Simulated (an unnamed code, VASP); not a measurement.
## Li4Si in VASP and in the unnamed code

```
Li Si
1.0
     4.62099    0.00000    0.00000
     0.00000    4.62099    0.00000
     0.00000    0.00000    6.84822
Li Si
8 2
Direct
  0.27007 0.27007 0.16716
  0.72993 0.72993 0.16716
  0.72993 0.27007 0.66716
  0.27007 0.72993 0.66716
  0.72993 0.27007 0.33284
  0.27007 0.72993 0.33284
  0.27007 0.27007 0.83284
  0.72993 0.72993 0.83284
  0.00000 0.00000 0.25000
  0.00000 0.00000 0.75000
```

Alike in both runs: task single point; functional PBE; k mesh 4 × 4 × 4; occupations gaussian, width 0.1 eV; no spin polarisation.

|  | VASP | unnamed code |
| --- | --- | --- |
| version | VASP 6.6.1 | unnamed code |
| potentials or method | VASP PAW PBE potentials, release 64 (Li_sv, Si) | scalar-relativistic, plane waves, PAW |
| plane-wave cutoff (eV) | 520 | 420 |
| valence electrons in the cell | 32 | 32 |

|  | VASP | unnamed code | unnamed code less VASP |
| --- | --- | --- | --- |
| gap on the k mesh at the Fermi level (eV) | none | none | - |
| rms of the force components (eV/Å) | 2.469 | 2.436 | -0.0329 |

Atom by atom the forces differ by 0.033 eV/Å (rms over components). A gap of «none» marks a metal or a gap that the smearing closes. With one functional, cell and mesh, what is left measures potentials, basis and numerics.

Noted on VASP's run: the cutoff is under 1.25 times that of the potentials, so the pressure is a little rough.

How long it took:

- unnamed code: 4.1 s of wall time on 1 thread of an AMD EPYC 7B13 (Zen 3), started by `dft run input.yaml --threads 1 --pin off --max-ram 2560MiB --backend cpu --events-out ev --progress --plain --runs-dir out`.

Each run was timed once on a shared host, so it is rough. A time includes anything else that the run computed. The unnamed code was a development build.
